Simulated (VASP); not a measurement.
# Ti2C in VASP: a series of runs, part 2 of 2

VASP 6.6.1.

### 3 Single point, PBEsol

This run uses another cell than the first one, of 13.19 Å³/atom, 1.020 times its volume.

Input file INCAR:

```
ALGO     = Normal         # electronic algorithm
EDIFF    = 1E-6           # SCF threshold, eV
ENCUT    = 520            # plane-wave cutoff, eV
GGA      = PS             # functional
ISIF     = 2              # what is computed and relaxed
ISMEAR   = -1             # smearing method
LASPH    = True           # aspherical terms in the spheres
LCHARG   = False          # write CHGCAR
LREAL    = False          # projectors in reciprocal space
LWAVE    = False          # write WAVECAR
NBANDS   = 21             # bands
NELM     = 60             # most SCF steps
PREC     = Accurate       # precision mode
SIGMA    = 0.05           # smearing width, eV
```

Input file KPOINTS:

```
k-points
0
Gamma
  10 10 10
```

Input file POSCAR:

```
Ti2C
1.0
    1.5406981810      0.8895225095      4.8137698526
   -1.5406981810      0.8895225095      4.8137698526
    0.0000000000     -1.7790450191      4.8137698526
Ti C
2 1
Direct
    0.7545021700      0.7545021700      0.7545021700
    0.2454978300      0.2454978300      0.2454978300
    0.5000000000      0.5000000000      0.5000000000
```

Potentials or basis: VASP PAW PBE potentials, release 64 (Ti_sv, C).

Launch:

```sh
cat potpaw_PBE.64/Ti_sv/POTCAR potpaw_PBE.64/C/POTCAR > POTCAR
mpirun -np 1 vasp_std > vasp.out
```

OUTCAR:

```text
EDIFF = 1E-6
   ENCUT = 520
   GGA = PS
   ISIF = 2
   ISMEAR = -1
   LASPH = True
   LREAL = False
   NELM = 60
   PREC = Accurate

 ion  position               nearest neighbor table
   1  0.755  0.755  0.755-   3 2.11   3 2.11   3 2.11   2 2.89   2 2.89   2 2.89
   2  0.245  0.245  0.245-   3 2.11   3 2.11   3 2.11   1 2.89   1 2.89   1 2.89
   3  0.500  0.500  0.500-   2 2.11   2 2.11   1 2.11   1 2.11   2 2.11   1 2.11

  LATTYP: Found a trigonal (rhomboedric) cell.
 ALAT       =     5.1319958470
 COS(alpha) =     0.8197428323

  Lattice vectors:

 A1 = (   1.5406981810,   0.8895225095,   4.8137698526)
 A2 = (  -1.5406981810,   0.8895225095,   4.8137698526)
 A3 = (   0.0000000000,  -1.7790450191,   4.8137698526)

Analysis of symmetry for initial positions (statically):
=====================================================================
 Subroutine PRICEL returns:
 Original cell was already a primitive cell.

 Routine SETGRP: Setting up the symmetry group for a
 trigonal (rhombohedral) supercell.

 Subroutine GETGRP returns: Found 12 space group operations
 (whereof 12 operations were pure point group operations)
 out of a pool of 12 trial point group operations.

The static configuration has the point symmetry D_3d.

Analysis of symmetry for dynamics (positions and initial velocities):
=====================================================================
 Subroutine PRICEL returns:
 Original cell was already a primitive cell.

 Routine SETGRP: Setting up the symmetry group for a
 trigonal (rhombohedral) supercell.

 Subroutine GETGRP returns: Found 12 space group operations
 (whereof 12 operations were pure point group operations)
 out of a pool of 12 trial point group operations.

The dynamic configuration has the point symmetry D_3d.

[... 108 lines left out ...]
   POTIM  = 0.5000    time-step for ionic-motion
   TEBEG  =    0.0;   TEEND  =   0.0 temperature during run
   PSTRESS=    0.0 pullay stress
   NELECT =      28.0000    total number of electrons
   NUPDOWN=      -1.0000    fix difference up-down
   EMIN   =  10.00;   EMAX   =-10.00  energy-range for DOS
   EFERMI =   0.00;   METHOD = LEGACY
   ISMEAR =    -1;   SIGMA  =   0.05  broadening in eV -4-tet -1-fermi 0-gaus
   EFERMI_NEDOS =   21; number of points for ismear=-14 and -15
   IALGO  =     38    algorithm
   IMIX   =      4    mixing-type and parameters
     AMIX     =   0.40;   BMIX     =  1.00
     AMIX_MAG =   1.60;   BMIX_MAG =  1.00
  volume/ion in A,a.u.               =      13.19        89.04
  Fermi-wavevector in a.u.,A,eV,Ry     =   1.458670  2.756487 28.949376  2.127719
  Thomas-Fermi vector in A             =   2.575328
   LORBIT       =      0    0 simple, 1 ext, 2 COOP (PROOUT), +10 PAW based schemes
   GGA     = PS    functional components
   LHFCALC =     F    Hartree Fock is set to
   AEXX    =    0.0000 exact exchange contribution
   IVDW    =     0    specifies the selected vdW correction
   LEPSILON=     F    determine dielectric tensor
   LRPA    =     F    only Hartree local field effects (RPA)
 non-spin polarized calculation
  energy-cutoff  :      520.00
  volume of cell :       39.58
 maximum number of plane-waves:      1079
 NGX is ok and might be reduce to    40
   NGX = 19   NGY = 19   NGZ = 19

 number of electron      28.0000004 magnetization

 Free energy of the ion-electron system (eV)
  ---------------------------------------------------
  ext. energy  EPLUGINS =         0.00000000
  ---------------------------------------------------
  free energy    TOTEN  =       -28.41605025 eV

  energy without entropy =      -28.39881292  energy(sigma->0) =      -28.40743159

 E-fermi :   8.2548     XC(G=0): -11.9665

 val. band max:        8.2456224608   @ k =  -0.4000   0.5000   0.4000
 cond. band min:       8.2815832675   @ k =   0.3000   0.2000   0.1000
 fundamental gap:      0.0359608067
 Fermi energy:         8.2547890274

 k-point     1 :       0.0000    0.0000    0.0000
  band No.  band energies     occupation
      1     -48.2611      2.00000
      2     -48.1583      2.00000
      3     -24.9421      2.00000
      4     -24.4163      2.00000
      5     -24.4163      2.00000
      6     -24.3728      2.00000
[... 565 lines left out ...]
     20      12.0234      0.00000
     21      12.7693      0.00000

 [... further k-points ...]
[... 5 lines left out ...]
  --------------------------------------------------------------------------------------
  -------------------------------------------------------------------------------------
  Total       -1.1602092     -1.1602092     -1.0041767      0.0000000      0.0000000      0.0000000
  in kB      -46.9608330    -46.9608330    -40.6452367      0.0000000      0.0000000      0.0000000
  external PRESSURE =     -44.8556342 kB  Pullay stress =       0.0000000 kB

 VOLUME and BASIS-vectors are now :
 -----------------------------------------------------------------------------
  energy-cutoff  :      520.00
  volume of cell :       39.58
      direct lattice vectors                 reciprocal lattice vectors
     1.540698181  0.889522510  4.813769853     0.324528195  0.187366441  0.069245798
    -1.540698181  0.889522510  4.813769853    -0.324528195  0.187366441  0.069245798
     0.000000000 -1.779045019  4.813769853     0.000000000 -0.374732882  0.069245798

 POSITION                                       TOTAL-FORCE (eV/Angst)
 -----------------------------------------------------------------------------------
      0.00000     -0.00000     10.89600         0.000000     -0.000000      0.163516
      0.00000     -0.00000      3.54531         0.000000      0.000000     -0.163516
      0.00000     -0.00000      7.22065         0.000000     -0.000000      0.000000
 -----------------------------------------------------------------------------------
    total drift:                                0.000000      0.000000     -0.000000

  FREE ENERGIE OF THE ION-ELECTRON SYSTEM (eV)
  ---------------------------------------------------
  free  energy   TOTEN  =       -28.4160502509 eV

  energy  without entropy=      -28.3988129236  energy(sigma->0) =      -28.40743159
```

OSZICAR:

```text
N       E                     dE             d eps       ncg     rms          rms(c)
DAV:   1     0.313375491035E+03    0.31338E+03   -0.14689E+04  4872   0.164E+03
DAV:   2     0.349315481843E+01   -0.30988E+03   -0.30052E+03  5012   0.467E+02
DAV:   3    -0.338347945734E+02   -0.37328E+02   -0.36804E+02  8248   0.139E+02
DAV:   4    -0.361763189274E+02   -0.23415E+01   -0.23374E+01  6177   0.340E+01
DAV:   5    -0.363186327853E+02   -0.14231E+00   -0.14229E+00  6971   0.674E+00    0.210E+01
DAV:   6    -0.287267699891E+02    0.75919E+01   -0.58222E+01  6375   0.604E+01    0.577E+00
DAV:   7    -0.284332600763E+02    0.29351E+00   -0.36174E+00  7422   0.163E+01    0.376E+00
DAV:   8    -0.284129336103E+02    0.20326E-01   -0.29547E-01  5482   0.425E+00    0.694E-01
DAV:   9    -0.284139264407E+02   -0.99283E-03   -0.32275E-02  7563   0.152E+00    0.601E-01
DAV:  10    -0.284160716247E+02   -0.21452E-02   -0.58247E-03  5372   0.757E-01    0.642E-02
DAV:  11    -0.284160439914E+02    0.27633E-04   -0.86586E-04  7636   0.206E-01    0.589E-02
DAV:  12    -0.284160545142E+02   -0.10523E-04   -0.88909E-05  6497   0.913E-02    0.122E-02
DAV:  13    -0.284160501818E+02    0.43324E-05   -0.71824E-06  6722   0.322E-02    0.719E-03
DAV:  14    -0.284160502509E+02   -0.69123E-07   -0.28766E-06  4322   0.165E-02
   1 F= -.28416050E+02 E0= -.28407432E+02  d E =-.172373E-01
```

Wall time 90 s (1 thread of Intel Xeon 6975P-C (Granite Rapids), shared host); peak memory 0.28 GiB.

Results:

```yaml
Free_energy: -28.4161 eV
Pressure: -4.5 GPa
Largest_force: 0.164 eV/Å
Band_gap_on_the_k_mesh: zero (band 14 reaches 8.86 eV, above the bottom of band 15 at 8.05 eV)
```

Forces on the atoms (eV/Å):
```
Ti   0.000  0.000  0.164
Ti   0.000  0.000 -0.164
C    0.000  0.000  0.000
```

Stress tensor (GPa, compression positive):
```
-4.70  0.00  0.00
 0.00 -4.70  0.00
 0.00  0.00 -4.06
```

Levels at points of the mesh, in eV from the Fermi level:
```csv
k point,band 11,band 12,band 13,band 14,band 15,band 16,band 17,band 18
"(0.00, 0.00, 0.00)",-2.55,-2.55,-2.02,0.47,0.47,0.99,1.93,1.93
"(0.50, 0.00, 0.00)",-3.00,-2.44,-1.28,-0.96,0.12,1.83,2.68,2.84
"(0.50, 0.50, 0.00)",-2.86,-2.61,-1.66,-0.87,0.88,2.47,2.85,3.04
"(0.50, 0.50, 0.50)",-2.40,-2.40,-0.88,0.13,0.85,0.85,1.75,1.75
```

Caveat: the PAW data sets were made with another functional, which shifts forces and pressure a little.

### 4 Single point, PBEsol (volume scaled by 1.04)

Input file INCAR:

```
SYSTEM = Ti2C
PREC = Accurate
ENCUT = 520
EDIFF = 1E-7
ISMEAR = -1
SIGMA = 0.05
LREAL = .FALSE.
LASPH = .TRUE.
NELM = 80
ALGO = Normal
ISIF = 2
LWAVE = .FALSE.
LCHARG = .FALSE.
GGA = PS
NBANDS = 21
```

Input file KPOINTS:

```
regular mesh
0
G
  10 10 10
  0 0 0
```

Input file POSCAR:

```
Ti2C
1.0
    1.5609728505      0.9012280954      4.8771161940
   -1.5609728505      0.9012280954      4.8771161940
    0.0000000000     -1.8024561909      4.8771161940
Ti C
2 1
Direct
    0.7545021700      0.7545021700      0.7545021700
    0.2454978300      0.2454978300      0.2454978300
    0.5000000000      0.5000000000      0.5000000000
```

Launch:

```sh
cat potpaw_PBE.64/Ti_sv/POTCAR potpaw_PBE.64/C/POTCAR > POTCAR
mpirun -np 1 vasp_std > vasp.out
```

Wall time 93 s (1 thread of Intel Xeon 6975P-C (Granite Rapids), shared host); peak memory 0.28 GiB.

It converged, with:

```
Free energy            : -28.3398 eV
Pressure               : -10.9 GPa
Largest force          : 0.556 eV/Å
Band gap on the k mesh : zero (band 14 reaches 8.43 eV, above the bottom of band 15 at 7.64 eV)
```

Forces on the atoms (eV/Å):
```
Ti   0.000  0.000  0.556
Ti   0.000  0.000 -0.556
C    0.000  0.000  0.000
```

Stress tensor (GPa, compression positive):
```
-11.16   0.00   0.00
  0.00 -11.16   0.00
  0.00   0.00 -10.27
```

Levels at points of the mesh, in eV from the Fermi level:
```csv
k point,band 11,band 12,band 13,band 14,band 15,band 16,band 17,band 18
"(0.00, 0.00, 0.00)",-2.45,-2.45,-2.06,0.46,0.46,0.94,1.83,1.83
"(0.50, 0.00, 0.00)",-2.92,-2.38,-1.22,-0.93,0.10,1.73,2.55,2.69
"(0.50, 0.50, 0.00)",-2.80,-2.53,-1.57,-0.87,0.81,2.34,2.70,2.88
"(0.50, 0.50, 0.50)",-2.31,-2.31,-0.87,0.13,0.81,0.81,1.66,1.66
```

Caveat: the cell differs from its parent crystal (volume scaled by 1.04); the PAW data sets were made with another functional, which shifts forces and pressure a little.

### 5 Single point, PBEsol (atoms moved at random)

Input file INCAR:

```
ALGO = Normal ; EDIFF = 1E-7
ENCUT = 520 ; GGA = PS
ISIF = 2 ; ISMEAR = -1
LASPH = T ; LCHARG = F
LREAL = F ; LWAVE = F
NBANDS = 21 ; NELM = 100
PREC = Accurate ; SIGMA = 0.05
```

Input file KPOINTS:

```
k-points
0
Gamma
  10 10 10
```

Input file POSCAR:

```
Ti2C
1.0
    1.5406981810      0.8895225095      4.8137698526
   -1.5406981810      0.8895225095      4.8137698526
    0.0000000000     -1.7790450191      4.8137698526
Ti C
2 1
Direct
    0.7505540000      0.7464080000      0.7676750000
    0.2610170000      0.2491110000      0.2280050000
    0.5074300000      0.5029880000      0.4957780000
```

Launch:

```sh
cat potpaw_PBE.64/Ti_sv/POTCAR potpaw_PBE.64/C/POTCAR > POTCAR
mpirun -np 1 vasp_std > vasp.out
```

Wall time 17 min (1 thread of Intel Xeon 6975P-C, shared host); peak memory 0.53 GiB.

It converged, with:

| Item | Value |
| --- | --- |
| Free energy | -28.3906 eV |
| Pressure | -4.3 GPa |
| Largest force | 0.639 eV/Å |
| Band gap on the k mesh | zero (band 14 reaches 8.83 eV, above the bottom of band 15 at 7.99 eV) |

Forces in eV/Å, atoms in the order of the input:
```
Ti   0.028  0.573  0.280
Ti  -0.114 -0.439 -0.024
C    0.086 -0.134 -0.257
```

Stress tensor (GPa, compression positive):
```
-5.92 -0.19 -0.53
-0.19 -3.25 -3.61
-0.53 -3.61 -3.80
```

Levels at points of the mesh, in eV from the Fermi level:
```tsv
k point	band 11	band 12	band 13	band 14	band 15	band 16	band 17	band 18
(0.00, 0.00, 0.00)	-2.58	-2.49	-2.02	0.49	0.49	0.99	1.90	1.95
(0.50, 0.00, 0.00)	-3.06	-2.47	-1.23	-0.97	0.17	1.82	2.76	2.85
(0.00, 0.50, 0.00)	-3.04	-2.44	-1.25	-0.96	0.15	1.83	2.73	2.85
(0.00, 0.00, 0.50)	-2.91	-2.36	-1.33	-0.92	0.04	1.87	2.53	2.89
(0.50, 0.50, 0.00)	-2.76	-2.52	-1.68	-0.83	0.81	2.51	2.85	3.01
(0.50, 0.00, 0.50)	-2.89	-2.61	-1.64	-0.88	0.90	2.47	2.85	3.06
(0.00, 0.50, 0.50)	-2.92	-2.64	-1.64	-0.89	0.92	2.46	2.86	3.07
(0.50, 0.50, 0.50)	-2.44	-2.34	-0.87	0.11	0.82	0.90	1.62	1.90
```

Caveat: the cell differs from its parent crystal (atoms moved at random); the PAW data sets were made with another functional, which shifts forces and pressure a little.

### 6 Summary

```tsv
cell	gap on the mesh (eV)	pressure (GPa)	largest force (eV/Å)
a = 5.098 Å, angles 34.9°, 3 atoms	none	-0.8	0.06
a = 5.132 Å, angles 34.9°, 3 atoms	none	-4.3	0.64
a = 5.200 Å, angles 34.9°, 3 atoms	none	-10.9	0.56
```

Alike in all rows: task single point; level PBEsol; potentials or basis VASP PAW PBE potentials, release 64 (Ti_sv, C); no spin polarisation; k mesh 10 × 10 × 10; cutoff (eV) 520; smearing fermi-dirac 0.05 eV.

Caveats: the PAW data sets were made with another functional, which shifts forces and pressure a little.

Absolute energies hang on the potentials; compare differences alone.
